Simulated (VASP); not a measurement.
# Ca (Fm-3m) in VASP: further runs

Ca is run at these levels: PBEsol; tasks: single point, relaxation of volume and atoms at fixed shape.

Everything below comes from runs of VASP 6.6.1. Logs are shortened: lines on timing, memory, paths and dates and some standing lists are left out, and cuts for length are marked.

## Step 1: The cell of the first run

Symmetry: Fm-3m, No. 225, cubic system. The conventional cell has a = 5.451 Å, b = 5.451 Å, c = 5.451 Å, α = 90.00°, β = 90.00°, γ = 90.00°. Ca (site symmetry m-3m) has 12 Ca at 3.85 Å within 5.1 Å.

## Step 2: Single point, PBEsol

The input, INCAR:

```
  PREC = Accurate
  ENCUT = 500
  EDIFF = 1E-6
  ISMEAR = 1
  SIGMA = 0.02
  LREAL = F
  LASPH = T
  NELM = 120
  ALGO = Normal
  ISIF = 2
  LWAVE = F
  LCHARG = F
  GGA = PS
  NBANDS = 11
  GGA_COMPAT = F
```

The input, KPOINTS:

```
regular mesh
0
Gamma
  8 8 8
```

The input, POSCAR:

```
Ca
1.0
    0.0000000000      2.7256786546      2.7256786546
    2.7256786546      0.0000000000      2.7256786546
    2.7256786546      2.7256786546      0.0000000000
Ca
1
Direct
    0.0000000000      0.0000000000      0.0000000000
```

Potentials or basis: VASP PAW PBE potentials, release 64 (Ca_sv).

Command:

```console
cat potpaw_PBE.64/Ca_sv/POTCAR > POTCAR
mpirun -np 1 vasp_std > vasp.out
```

OUTCAR:

```text
PREC = Accurate
   ENCUT = 500
   EDIFF = 1E-6
   ISMEAR = 1
   LREAL = F
   LASPH = T
   NELM = 120
   ISIF = 2
   GGA = PS

 ion  position               nearest neighbor table
   1  0.000  0.000  0.000-

  LATTYP: Found a face centered cubic cell.
 ALAT       =     5.4513573092

  Lattice vectors:

 A1 = (   0.0000000000,   2.7256786546,   2.7256786546)
 A2 = (   2.7256786546,   0.0000000000,   2.7256786546)
 A3 = (   2.7256786546,   2.7256786546,   0.0000000000)

Analysis of symmetry for initial positions (statically):
=====================================================================
 Subroutine PRICEL returns:
 Original cell was already a primitive cell.

 Routine SETGRP: Setting up the symmetry group for a
 face centered cubic supercell.

 Subroutine GETGRP returns: Found 48 space group operations
 (whereof 48 operations were pure point group operations)
 out of a pool of 48 trial point group operations.

The static configuration has the point symmetry O_h .

Analysis of symmetry for dynamics (positions and initial velocities):
=====================================================================
 Subroutine PRICEL returns:
 Original cell was already a primitive cell.

 Routine SETGRP: Setting up the symmetry group for a
 face centered cubic supercell.

 Subroutine GETGRP returns: Found 48 space group operations
 (whereof 48 operations were pure point group operations)
 out of a pool of 48 trial point group operations.

The dynamic configuration has the point symmetry O_h .

 Subroutine INISYM returns: Found 48 space group operations
 (whereof 48 operations are pure point group operations),
 and found     1 'primitive' translations

----------------------------------------------------------------------------------------

                                     Primitive cell

  volume of cell :      40.4999

  direct lattice vectors                    reciprocal lattice vectors
     0.000000000  2.725678655  2.725678655    -0.183440553  0.183440553  0.183440553
     2.725678655  0.000000000  2.725678655     0.183440553 -0.183440553  0.183440553
     2.725678655  2.725678655  0.000000000     0.183440553  0.183440553 -0.183440553

  length of vectors
     3.854691720  3.854691720  3.854691720     0.317728358  0.317728358  0.317728358

  position of ions in fractional coordinates (direct lattice)
     0.000000000  0.000000000  0.000000000
[... 81 lines left out ...]
   NFREE  =      0    steps in history (QN), initial steepest desc. (CG)
   ISIF   =      2    stress and relaxation
   ISYM   =      2    0-nonsym 1-usesym 2-fastsym
   POTIM  = 0.5000    time-step for ionic-motion
   TEBEG  =    0.0;   TEEND  =   0.0 temperature during run
   PSTRESS=    0.0 pullay stress
   NELECT =      10.0000    total number of electrons
   NUPDOWN=      -1.0000    fix difference up-down
   EMIN   =  10.00;   EMAX   =-10.00  energy-range for DOS
   EFERMI =   0.00;   METHOD = LEGACY
   ISMEAR =     1;   SIGMA  =   0.02  broadening in eV -4-tet -1-fermi 0-gaus
   EFERMI_NEDOS =   21; number of points for ismear=-14 and -15
   IALGO  =     38    algorithm
   IMIX   =      4    mixing-type and parameters
     AMIX     =   0.40;   BMIX     =  1.00
     AMIX_MAG =   1.60;   BMIX_MAG =  1.00
  volume/ion in A,a.u.               =      40.50       273.31
  Fermi-wavevector in a.u.,A,eV,Ry     =   1.027047  1.940837 14.351764  1.054825
  Thomas-Fermi vector in A             =   2.160971
   LORBIT       =      0    0 simple, 1 ext, 2 COOP (PROOUT), +10 PAW based schemes
   GGA     = PS    functional components
   LHFCALC =     F    Hartree Fock is set to
   AEXX    =    0.0000 exact exchange contribution
   IVDW    =     0    specifies the selected vdW correction
   LEPSILON=     F    determine dielectric tensor
   LRPA    =     F    only Hartree local field effects (RPA)
 non-spin polarized calculation
 Methfessel and Paxton  Order N= 1 SIGMA  =   0.02
  energy-cutoff  :      500.00
  volume of cell :       40.50
 maximum number of plane-waves:      1056
   NGX = 13   NGY = 13   NGZ = 13

 number of electron      10.0000000 magnetization

 number of electron       9.9999997 magnetization

 Free energy of the ion-electron system (eV)
  ---------------------------------------------------
  ext. energy  EPLUGINS =         0.00000000
  ---------------------------------------------------
  free energy    TOTEN  =        -2.13319885 eV

  energy without entropy =       -2.13294230  energy(sigma->0) =       -2.13311333

 E-fermi :   1.9913     XC(G=0):  -7.9411

 val. band max:        1.9893345303   @ k =  -0.3750   0.2500   0.1250
 cond. band min:       2.0585921285   @ k =  -0.3750   0.3750   0.0000
 fundamental gap:      0.0692575982
 Fermi energy:         1.9913141488

 k-point     1 :       0.0000    0.0000    0.0000
  band No.  band energies     occupation
      1     -39.6860      2.00000
      2     -20.6724      2.00000
      3     -20.6724      2.00000
      4     -20.6724      2.00000
      5      -2.0541      2.00000
      6       4.4373      0.00000
      7       4.4373      0.00000
      8       4.4373      0.00000
      9       5.5708      0.00000
     10       5.5708      0.00000
     11      11.3606      0.00000
[... 309 lines left out ...]
 k-point    24 :      -0.3750    0.2500    0.1250
  band No.  band energies     occupation
      1     -39.6663      2.00000
      2     -20.8139      2.00000
      3     -20.7375      2.00000
      4     -20.7086      2.00000
      5       1.7198      2.00000
      6       1.9893      1.16662
      7       3.5693      0.00000
      8       4.7582      0.00000
      9       6.1279      0.00000
     10       6.7226      0.00000
     11       7.2248      0.00000

 [... further k-points ...]

------------------------ aborting loop because EDIFF is reached ----------------------------------------

  FORCE on cell =-STRESS in cart. coord.  units (eV):
  Direction    XX          YY          ZZ          XY          YZ          ZX
  --------------------------------------------------------------------------------------
  -------------------------------------------------------------------------------------
  Total       -0.0016972     -0.0016972     -0.0016972     -0.0000000     -0.0000000      0.0000000
  in kB       -0.0671405     -0.0671405     -0.0671405     -0.0000000     -0.0000000      0.0000000
  external PRESSURE =      -0.0671405 kB  Pullay stress =       0.0000000 kB

 VOLUME and BASIS-vectors are now :
 -----------------------------------------------------------------------------
  energy-cutoff  :      500.00
  volume of cell :       40.50
      direct lattice vectors                 reciprocal lattice vectors
     0.000000000  2.725678655  2.725678655    -0.183440553  0.183440553  0.183440553
     2.725678655  0.000000000  2.725678655     0.183440553 -0.183440553  0.183440553
     2.725678655  2.725678655  0.000000000     0.183440553  0.183440553 -0.183440553

 POSITION                                       TOTAL-FORCE (eV/Angst)
 -----------------------------------------------------------------------------------
      0.00000      0.00000      0.00000         0.000000      0.000000      0.000000
 -----------------------------------------------------------------------------------
    total drift:                               -0.000000     -0.000000     -0.000000

  FREE ENERGIE OF THE ION-ELECTRON SYSTEM (eV)
  ---------------------------------------------------
  free  energy   TOTEN  =        -2.1331988479 eV

  energy  without entropy=       -2.1329422997  energy(sigma->0) =       -2.13311333
```

OSZICAR:

```text
N       E                     dE             d eps       ncg     rms          rms(c)
DAV:   1     0.673878712684E+02    0.67388E+02   -0.49937E+03   638   0.807E+02
DAV:   2    -0.742459747489E+00   -0.68130E+02   -0.67433E+02   704   0.212E+02
DAV:   3    -0.208368114221E+01   -0.13412E+01   -0.13150E+01   901   0.296E+01
DAV:   4    -0.214343639833E+01   -0.59755E-01   -0.59638E-01   839   0.499E+00
DAV:   5    -0.214452654997E+01   -0.10902E-02   -0.10900E-02   880   0.569E-01    0.223E+00
DAV:   6    -0.213693926904E+01    0.75873E-02   -0.76937E-03   789   0.103E+00    0.134E+00
DAV:   7    -0.213335155326E+01    0.35877E-02   -0.13879E-02   691   0.142E+00    0.898E-02
DAV:   8    -0.213319437918E+01    0.15717E-03   -0.10913E-03   791   0.286E-01    0.182E-02
DAV:   9    -0.213319864962E+01   -0.42704E-05   -0.62986E-05   828   0.704E-02    0.507E-03
DAV:  10    -0.213319884790E+01   -0.19828E-06   -0.50497E-06   947   0.178E-02
   1 F= -.21331988E+01 E0= -.21331133E+01  d E =-.256548E-03
```

Run time: 11 s. Hardware: 1 thread of Intel Xeon 8481C, shared host; peak memory 0.15 GiB.

Results:

```yaml
Free_energy: -2.1332 eV
Pressure: 0.0 GPa
Band_gap_on_the_k_mesh: zero (bands 5 and 6 overlap by 0.30 eV)
```

Caveat: the PAW data sets were made with another functional, which shifts forces and pressure a little.

## Step 3: Relaxation of volume and atoms at fixed shape, PBEsol

This run uses another cell than the first one, of 43.63 Å³/atom.

The input, INCAR:

```
SYSTEM = Ca
PREC     = Accurate       ! precision mode
ENCUT    = 500            ! plane-wave cutoff, eV
EDIFF    = 1E-7           ! SCF threshold, eV
ISMEAR   = 1              ! smearing method
SIGMA    = 0.02           ! smearing width, eV
LREAL    = .False.        ! projectors in reciprocal space
LASPH    = .True.         ! aspherical terms in the spheres
NELM     = 120            ! most SCF steps
ALGO     = Normal         ! electronic algorithm
ISIF     = 8              ! what is computed and relaxed
LWAVE    = .False.        ! write WAVECAR
LCHARG   = .False.        ! write CHGCAR
GGA      = PS             ! functional
IBRION   = 2              ! ionic algorithm
NSW      = 80             ! ionic steps
EDIFFG   = -0.03          ! ionic threshold
GGA_COMPAT= .False.      
NELMIN   = 4
```

The input, KPOINTS:

```
Automatic mesh
0
Gamma
  8 8 8
  0 0 0
```

The input, POSCAR:

```
Ca
1.0
    0.0000000000      2.7942000000      2.7942000000
    2.7942000000      0.0000000000      2.7942000000
    2.7942000000      2.7942000000      0.0000000000
Ca
1
Direct
    0.0000000000      0.0000000000      0.0000000000
```

Potentials or basis: VASP PAW PBE potentials, release 64 (Ca_sv).

Command:

```console
cat potpaw_PBE.64/Ca_sv/POTCAR > POTCAR
mpirun -np 1 vasp_std > vasp.out
```

It took 37 s on 1 thread of Intel Xeon 8481C, shared host; peak memory 0.18 GiB.

The run converged. Its results:

| Item | Value |
| --- | --- |
| Free energy | -2.1339 eV |
| Relaxed volume | 40.58 Å³/atom |
| Relaxed cell | a = 3.857 Å, b = 3.857 Å, c = 3.857 Å, α = 60.00°, β = 60.00°, γ = 60.00° |
| Space group after relaxing (to 0.1 Å) | Fm-3m (No. 225) |
| Energy gained by relaxing | 12.5 meV/atom |
| Ionic steps | 3 |
| Pressure after relaxing | 0.0 GPa |
| Band gap on the k mesh | zero (bands 5 and 6 overlap by 0.30 eV) |

The path:
| step | energy change (eV) | largest force (eV/Å) | pressure (GPa) | volume (Å³) |
| --- | --- | --- | --- | --- |
| 1 | 0.0000 | 0.0000 | -1.22 | 43.63 |
| 2 | -0.0109 | 0.0000 | -0.46 | 41.57 |
| 3 | -0.0125 | 0.0000 | -0.03 | 40.58 |

Final structure:
```
Ca
1.0
     0.00000    2.72757    2.72757
     2.72757    0.00000    2.72757
     2.72757    2.72757    0.00000
Ca
1
Direct
  0.00000 0.00000 0.00000
```

Levels at points of the mesh, in eV from the Fermi level:
```tsv
k point	band 1	band 2	band 3	band 4	band 5	band 6	band 7	band 8	band 9
(0.00, 0.00, 0.00)	-41.68	-22.67	-22.67	-22.67	-4.04	2.44	2.44	2.44	3.57
(0.50, 0.00, 0.00)	-41.66	-22.83	-22.69	-22.69	-0.96	-0.06	2.32	2.32	4.30
(0.50, 0.50, 0.00)	-41.66	-22.82	-22.73	-22.73	-0.44	0.61	1.10	4.29	4.49
```

Caveat: the PAW data sets were made with another functional, which shifts forces and pressure a little.

The gap in the log of VASP goes by the Fermi energy; the results here count the filled bands.